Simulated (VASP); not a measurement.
# Cs2ThSi3O9 (P6_3/m) in VASP: electric field gradients with PBE

Aim: the electric field gradients of Cs2ThSi3O9 with PBE.

All numbers are computed with VASP 6.6.1; they aren't measurements. Logs are shortened: lines on timing, memory, paths and dates and some standing lists are left out, and cuts for length are marked.

## Step 1: The cell of the first run

The structure is hexagonal, space group P6_3/m (No. 176). Conventional cell: a = 7.474 Å, b = 7.474 Å, c = 10.674 Å, α = 90.00°, β = 90.00°, γ = 120.00°. Within 4.2 Å of Cs (site symmetry 3) lie 12 O at 3.20 to 3.69 Å and 6 Si at 3.79 to 3.91 Å and 1 Cs at 3.95 Å. Th (site symmetry -3) has 6 O at 2.30 Å within 3.0 Å. Si (site symmetry m) has 4 O at 1.59 to 1.66 Å within 2.1 Å. Within 2.2 Å of O (site symmetry m) lie 2 Si at 1.65 to 1.66 Å. O (site symmetry 1) has 1 Si at 1.59 Å within 2.1 Å.

## Step 2: Electric field gradients, PBE

INCAR reads:

```
ALGO     = Fast           # electronic algorithm
EDIFF    = 1E-8           # SCF threshold, eV
ENCUT    = 520            # plane-wave cutoff, eV
GGA      = PE             # functional
ISIF     = 2              # what is computed and relaxed
ISMEAR   = -1             # smearing method
LASPH    = T              # aspherical terms in the spheres
LCHARG   = F              # write CHGCAR
LEFG     = T            
LREAL    = Auto         
LWAVE    = F              # write WAVECAR
NBANDS   = 117            # bands
NELM     = 100            # most SCF steps
PREC     = Accurate       # precision mode
SIGMA    = 0.02           # smearing width, eV
```

KPOINTS reads:

```
k-points
0
Gamma
  3 3 2
```

POSCAR reads:

```
Cs2ThSi3O9
1.0
    7.4738000000      0.0000000000      0.0000000000
   -3.7369000000      6.4725006628      0.0000000000
    0.0000000000      0.0000000000     10.6740000000
Cs Th Si O
4 2 6 18
Direct
    0.6666666667      0.3333333333      0.0649200000
    0.3333333333      0.6666666667      0.5649200000
    0.3333333333      0.6666666667      0.9350800000
    0.6666666667      0.3333333333      0.4350800000
    0.0000000000      0.0000000000      0.0000000000
    0.0000000000      0.0000000000      0.5000000000
    0.5983000000      0.8514000000      0.2500000000
    0.7469000000      0.5983000000      0.7500000000
    0.1486000000      0.7469000000      0.2500000000
    0.4017000000      0.1486000000      0.7500000000
    0.2531000000      0.4017000000      0.2500000000
    0.8514000000      0.2531000000      0.7500000000
    0.1043000000      0.5066000000      0.2500000000
    0.5977000000      0.1043000000      0.7500000000
    0.4934000000      0.5977000000      0.2500000000
    0.8957000000      0.4934000000      0.7500000000
    0.4023000000      0.8957000000      0.2500000000
    0.5066000000      0.4023000000      0.7500000000
    0.0551000000      0.7795000000      0.1235000000
    0.2756000000      0.0551000000      0.6235000000
    0.2205000000      0.2756000000      0.1235000000
    0.9449000000      0.2205000000      0.6235000000
    0.7244000000      0.9449000000      0.1235000000
    0.7795000000      0.7244000000      0.6235000000
    0.9449000000      0.2205000000      0.8765000000
    0.7244000000      0.9449000000      0.3765000000
    0.7795000000      0.7244000000      0.8765000000
    0.0551000000      0.7795000000      0.3765000000
    0.2756000000      0.0551000000      0.8765000000
    0.2205000000      0.2756000000      0.3765000000
```

Potentials or basis: VASP PAW PBE potentials, release 64 (Cs_sv, Th, Si, O).

On the command line:

```console
$ cat potpaw_PBE.64/Cs_sv/POTCAR potpaw_PBE.64/Th/POTCAR potpaw_PBE.64/Si/POTCAR potpaw_PBE.64/O/POTCAR > POTCAR
$ mpirun -np 1 vasp_std > vasp.out
```

OUTCAR:

```text
EDIFF = 1E-8
   ENCUT = 520
   GGA = PE
   ISIF = 2
   ISMEAR = -1
   LASPH = T
   LREAL = Auto
   NELM = 100
   PREC = Accurate

 ion  position               nearest neighbor table
   1  0.667  0.333  0.065-
   2  0.333  0.667  0.565-
   3  0.333  0.667  0.935-
   4  0.667  0.333  0.435-
   5  0.000  0.000  0.000-  21 2.30  27 2.30  25 2.30  19 2.30  23 2.30  29 2.30
   6  0.000  0.000  0.500-  24 2.30  30 2.30  28 2.30  22 2.30  20 2.30  26 2.30
   7  0.598  0.851  0.250-  23 1.59  26 1.59  15 1.65  17 1.66  11 3.05   9 3.05
   8  0.747  0.598  0.750-  24 1.59  27 1.59  16 1.65  18 1.66  10 3.05  12 3.05
   9  0.149  0.747  0.250-  19 1.59  28 1.59  17 1.65  13 1.66  11 3.05   7 3.05
  10  0.402  0.149  0.750-  20 1.59  29 1.59  18 1.65  14 1.66   8 3.05  12 3.05
  11  0.253  0.402  0.250-  21 1.59  30 1.59  13 1.65  15 1.66   7 3.05   9 3.05
  12  0.851  0.253  0.750-  22 1.59  25 1.59  14 1.65  16 1.66   8 3.05  10 3.05
  13  0.104  0.507  0.250-  11 1.65   9 1.66
  14  0.598  0.104  0.750-  12 1.65  10 1.66
  15  0.493  0.598  0.250-   7 1.65  11 1.66
  16  0.896  0.493  0.750-   8 1.65  12 1.66
  17  0.402  0.896  0.250-   9 1.65   7 1.66
  18  0.507  0.402  0.750-  10 1.65   8 1.66
[... 10 lines left out ...]
  29  0.276  0.055  0.877-  10 1.59   5 2.30
  30  0.221  0.276  0.377-  11 1.59   6 2.30

  LATTYP: Found a hexagonal cell.
 ALAT       =     7.4738000000
 C/A-ratio  =     1.4281891407

  Lattice vectors:

 A1 = (   7.4738000000,   0.0000000000,   0.0000000000)
 A2 = (  -3.7369000000,   6.4725006628,   0.0000000000)
 A3 = (   0.0000000000,   0.0000000000,  10.6740000000)

Analysis of symmetry for initial positions (statically):
=====================================================================
 Subroutine PRICEL returns:
 Original cell was already a primitive cell.

 Routine SETGRP: Setting up the symmetry group for a
 hexagonal supercell.

 Subroutine GETGRP returns: Found 12 space group operations
 (whereof  6 operations were pure point group operations)
 out of a pool of 24 trial point group operations.

The static configuration has the point symmetry S_6 .
 The point group associated with its full space group is C_6h.

Analysis of symmetry for dynamics (positions and initial velocities):
[... 873 lines left out ...]

  FORCE on cell =-STRESS in cart. coord.  units (eV):
  Direction    XX          YY          ZZ          XY          YZ          ZX
  --------------------------------------------------------------------------------------
  -------------------------------------------------------------------------------------
  Total       13.0226303     13.0226303     18.6319076     -0.0000009      0.0000000      0.0000000
  in kB       40.4081083     40.4081083     57.8132162     -0.0000029      0.0000000      0.0000000
  external PRESSURE =      46.2098109 kB  Pullay stress =       0.0000000 kB

 VOLUME and BASIS-vectors are now :
 -----------------------------------------------------------------------------
  energy-cutoff  :      520.00
  volume of cell :      516.35
      direct lattice vectors                 reciprocal lattice vectors
     7.473800000  0.000000000  0.000000000     0.133800744  0.077249896  0.000000000
    -3.736900000  6.472500663  0.000000000     0.000000000  0.154499791  0.000000000
     0.000000000  0.000000000 10.674000000     0.000000000  0.000000000  0.093685591

 POSITION                                       TOTAL-FORCE (eV/Angst)
 -----------------------------------------------------------------------------------
      3.73690      2.15750      0.69296        -0.000000      0.000000     -0.013167
     -0.00000      4.31500      6.02996        -0.000000      0.000000     -0.013167
     -0.00000      4.31500      9.98104        -0.000000      0.000000      0.013167
      3.73690      2.15750      4.64404        -0.000000      0.000000      0.013167
      0.00000      0.00000      0.00000        -0.000000      0.000000     -0.000000
      0.00000      0.00000      5.33700        -0.000000      0.000000     -0.000000
[... 22 lines left out ...]
      1.85388      0.35663      9.35576        -0.288007     -0.359365      0.751573
      0.61808      1.78382      4.01876         0.167216     -0.429104      0.751573
 -----------------------------------------------------------------------------------
    total drift:                               -0.000000      0.000000      0.000000

  FREE ENERGIE OF THE ION-ELECTRON SYSTEM (eV)
  ---------------------------------------------------
  free  energy   TOTEN  =      -226.9975674944 eV

  energy  without entropy=     -226.9975674944  energy(sigma->0) =     -226.99756749

 Electric field gradients (V/A^2)
---------------------------------------------------------------------
 ion       V_xx      V_yy      V_zz      V_xy      V_xz      V_yz
---------------------------------------------------------------------
   1     -40.364   -40.363    80.727     0.000     0.000    -0.000
   2     -40.364   -40.363    80.727     0.000    -0.000     0.000
   3     -40.364   -40.363    80.727     0.000     0.000    -0.000
   4     -40.364   -40.363    80.727     0.000    -0.000     0.000
   5      21.078    21.078   -42.156    -0.000    -0.000    -0.000
   6      21.078    21.078   -42.156    -0.000     0.000     0.000
[... 22 lines left out ...]
  29     -14.133   -11.369    25.502     6.385   -17.717   -19.039
  30     -17.589    -7.913    25.502    -4.394     7.630   -24.863
---------------------------------------------------------------------

 Electric field gradients after diagonalization (V/A^2)
 (convention: |V_zz| > |V_xx| > |V_yy|)
----------------------------------------------------------------------
 ion       V_xx      V_yy      V_zz     asymmetry (V_yy - V_xx)/ V_zz
----------------------------------------------------------------------
   1     -40.364   -40.363    80.727       0.000
   2     -40.364   -40.363    80.727       0.000
   3     -40.364   -40.363    80.727       0.000
   4     -40.364   -40.363    80.727       0.000
   5      21.078    21.078   -42.156       0.000
   6      21.078    21.078   -42.156       0.000
[... 22 lines left out ...]
  29     -21.196   -18.895    40.091       0.057
  30     -21.197   -18.895    40.092       0.057
----------------------------------------------------------------------

           NMR quadrupolar parameters

 Cq : quadrupolar parameter    Cq=e*Q*V_zz/h
 eta: asymmetry parameters     (V_yy - V_xx)/ V_zz
 Q  : nuclear electric quadrupole moment in mb (millibarn)
----------------------------------------------------------------------
 ion       Cq(MHz)       eta       Q (mb)
----------------------------------------------------------------------
   1       0.195       0.000       1.000
   2       0.195       0.000       1.000
   3       0.195       0.000       1.000
   4       0.195       0.000       1.000
   5      -0.102       0.000       1.000
   6      -0.102       0.000       1.000
[... 22 lines left out ...]
  29       0.097       0.057       1.000
  30       0.097       0.057       1.000
----------------------------------------------------------------------
```

Run time: 25 min. Hardware: 1 thread of Intel Xeon Platinum 8488C (Sapphire Rapids), shared host; peak memory 0.71 GiB.

What came out:

```yaml
Free_energy: -226.9976 eV
Pressure: 4.6 GPa
Largest_force: 0.881 eV/Å
Band_gap_on_the_k_mesh: 4.89 eV (least direct gap 4.91 eV)
Largest_electric_field_gradient_by_atom: Cs +80.7; Th -42.2; Si +35.8; O +74.0, +40.1 (each value once) V/Å²
```

Forces on the atoms (eV/Å):
```
Cs   0.000  0.000 -0.013
Cs   0.000  0.000 -0.013
Cs   0.000  0.000  0.013
Cs   0.000  0.000  0.013
Th   0.000  0.000  0.000
Th   0.000  0.000  0.000
Si  -0.269 -0.307  0.000
Si   0.132 -0.386  0.000
Si   0.400 -0.079  0.000
Si   0.269  0.307  0.000
Si  -0.132  0.386  0.000
Si  -0.400  0.079  0.000
O   -0.295 -0.316  0.000
O    0.126 -0.414  0.000
O    0.421 -0.097  0.000
O    0.295  0.316  0.000
O   -0.126  0.414  0.000
O   -0.421  0.097  0.000
O   -0.455  0.070 -0.752
O   -0.288 -0.359 -0.752
O    0.167 -0.429 -0.752
O    0.455 -0.070 -0.752
O    0.288  0.359 -0.752
O   -0.167  0.429 -0.752
O    0.455 -0.070  0.752
O    0.288  0.359  0.752
O   -0.167  0.429  0.752
O   -0.455  0.070  0.752
O   -0.288 -0.359  0.752
O    0.167 -0.429  0.752
```

Stress tensor (GPa, compression positive):
```
4.04 0.00 0.00
0.00 4.04 0.00
0.00 0.00 5.78
```

Levels at points of the mesh, in eV from the valence-band top:
```tsv
k point	band 93	band 94	band 95	band 96	band 97	band 98	band 99	band 100
(0.00, 0.00, 0.00)	-0.36	-0.12	-0.12	-0.02	4.89	5.77	5.88	6.06
(0.00, 0.00, 0.50)	-0.39	-0.39	-0.19	-0.19	5.63	5.63	5.83	5.83
```

Electric field gradients, principal values (V/Å²):
```
 atom    least   middle  greatest (by size)
 1 Cs  -40.363  -40.364              80.727
 2 Cs  -40.363  -40.364              80.727
 3 Cs  -40.363  -40.364              80.727
 4 Cs  -40.363  -40.364              80.727
 5 Th   21.078   21.078             -42.156
 6 Th   21.078   21.078             -42.156
 7 Si   -0.998  -34.838              35.836
 8 Si   -0.997  -34.838              35.835
 9 Si   -0.998  -34.839              35.837
10 Si   -0.998  -34.838              35.836
11 Si   -0.997  -34.838              35.835
12 Si   -0.998  -34.839              35.837
 13 O  -22.317  -51.642              73.959
 14 O  -22.315  -51.642              73.957
 15 O  -22.313  -51.641              73.955
 16 O  -22.317  -51.642              73.959
 17 O  -22.315  -51.642              73.957
 18 O  -22.313  -51.641              73.955
 19 O  -18.899  -21.193              40.092
 20 O  -18.895  -21.196              40.091
 21 O  -18.895  -21.197              40.092
 22 O  -18.899  -21.193              40.092
 23 O  -18.895  -21.196              40.091
 24 O  -18.895  -21.197              40.092
 25 O  -18.899  -21.193              40.092
 26 O  -18.895  -21.196              40.091
 27 O  -18.895  -21.197              40.092
 28 O  -18.899  -21.193              40.092
 29 O  -18.895  -21.196              40.091
 30 O  -18.895  -21.197              40.092
```

Caveat: the cell stands under pressure; without QUAD_EFG the Cq values of the log hold for a quadrupole moment of 1 mb, not for the nuclei; spin-orbit coupling is left out, which moves the levels of the heavy elements.
